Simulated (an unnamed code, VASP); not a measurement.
# Ag: VASP beside the unnamed code

```xyz
1
Lattice="-1.6143 1.6143 1.6143 1.6143 -1.6143 1.6143 1.6143 1.6143 -1.6143" Properties=species:S:1:pos:R:3 pbc="T T T"
Ag    0.0000    0.0000    0.0000
```

Change from the starting cell: strain -0.025 along x and y, -0.025 along z, atoms carried along.

Alike in both runs: task single point; functional PBEsol; k mesh 20 × 20 × 20; occupations gaussian, width 0.15 eV; no spin polarisation.

|  | VASP | unnamed code |
| --- | --- | --- |
| version | VASP 6.6.1 | unnamed code |
| potentials or method | VASP PAW PBE potentials, release 64 (Ag) | scalar-relativistic, plane waves, PAW |
| plane-wave cutoff (eV) | 520 | 420 |
| valence electrons in the cell | 11 | 19 |

```tsv
	VASP	unnamed code	unnamed code less VASP
gap on the k mesh at the Fermi level (eV)	none	none	-
pressure (GPa)	-0.6	-0.4	+0.21
```

VASP's potentials were made for PBE, not for PBEsol. A gap of «none» marks a metal or a gap that the smearing closes. With one functional, cell and mesh, what is left measures potentials, basis and numerics. VASP's potentials hold 11 valence electrons a cell and the unnamed code's 19, so a difference there can come from the potentials and not from the codes.

Cost of the runs:

- unnamed code: 6.5 s of wall time on 1 thread of an Intel Xeon at 2.5 GHz (Skylake/Cascade Lake), started by `dft run input.yaml --threads 1 --pin off --max-ram 2560MiB --backend cpu --events-out ev --progress --plain --runs-dir out`.

Each run was timed once on a shared host, so it is rough. A run may also have computed things that aren't shown. The unnamed code was a development build.
